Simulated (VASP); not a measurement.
Runs of VASP 6.6.1 on GaSb. The structure is that of space group F-43m (No. 216), or close to it. The cells are those of the table. 

```csv
task,level,potentials or basis,cell,k mesh,cutoff (eV),gap on the mesh (eV),pressure (GPa),relaxed volume (Å³/atom)
single point,PBEsol,"VASP PAW PBE potentials, release 64 (Ga_d, Sb)","a = 4.321 Å, angles 60.0°, 2 atoms",9 × 9 × 9,500,0.02,0.1,-
relaxation of cell and atoms,PBE,"VASP PAW PBE potentials, release 64 (Ga_d, Sb)","relaxed from a = 4.326 Å, angles 60.0°, 2 atoms",9 × 9 × 9,500,none,0.0,(b)
relaxation of the atoms,r2SCAN,"VASP PAW PBE potentials, release 64 (Ga_d, Sb)","atoms relaxed from a = 4.422 Å, angles 60.0°, 2 atoms",10 × 10 × 10,520,none,-2.6,-
single point,PBE,"VASP PAW PBE potentials, release 64 (Ga_d, Sb)","a = 4.395 Å, angles 60.0°, 2 atoms",9 × 9 × 9,500,none,0.1,-
single point,LDA,"VASP PAW LDA potentials, release 64 (Ga_d, Sb)","a = 4.279 Å, angles 60.0°, 2 atoms",9 × 9 × 9,500,0.11,0.1,-
relaxation of cell and atoms,PBEsol,"VASP PAW PBE potentials, release 64 (Ga_d, Sb)","relaxed from a = 4.326 Å, angles 60.0°, 2 atoms",9 × 9 × 9,500,none,-0.1,-
relaxation of cell and atoms,LDA,"VASP PAW LDA potentials, release 64 (Ga_d, Sb)","relaxed from a = 4.326 Å, angles 60.0°, 2 atoms",9 × 9 × 9,500,(a),0.0,27.78
```

Alike in all rows: no spin polarisation; smearing fermi-dirac 0.1 eV.

Problem. Estimate the missing entries.

Solution. (a) 0.09; (b) 30.04.

Caveats: semilocal functionals underestimate gaps, and a narrow one can read as zero; spin-orbit coupling is left out, which moves the levels of the heavy elements; the smearing spreads over this small gap (at least some runs); the PAW data sets were made with another functional, which shifts forces and pressure a little (at least some runs); an odd mesh through Γ misses points on the zone boundary, where band edges can lie (at least some runs); the relaxation stopped at its first step, so nothing moved (at least some runs).

A k mesh can miss the band edges, and the runs leave out spin-orbit coupling on Ga, Sb.

A gap of «none» marks levels without a gap at the run's occupations.

Wall times with 2 atoms in the input: LDA single point, 11 s; PBE single point, 18 s; PBEsol single point, 24 s; PBEsol cell relaxation, 24 s; LDA cell relaxation, 26 s; PBE cell relaxation, 49 s; r2SCAN relaxation, 2.4 min. They ran on one MPI rank of various AMD EPYC and Intel Xeon processors. Launch command: `mpirun -np 1 vasp_std > vasp.out`. Each time covers all that its run computed. The hosts were shared with other jobs, which can slow a run.
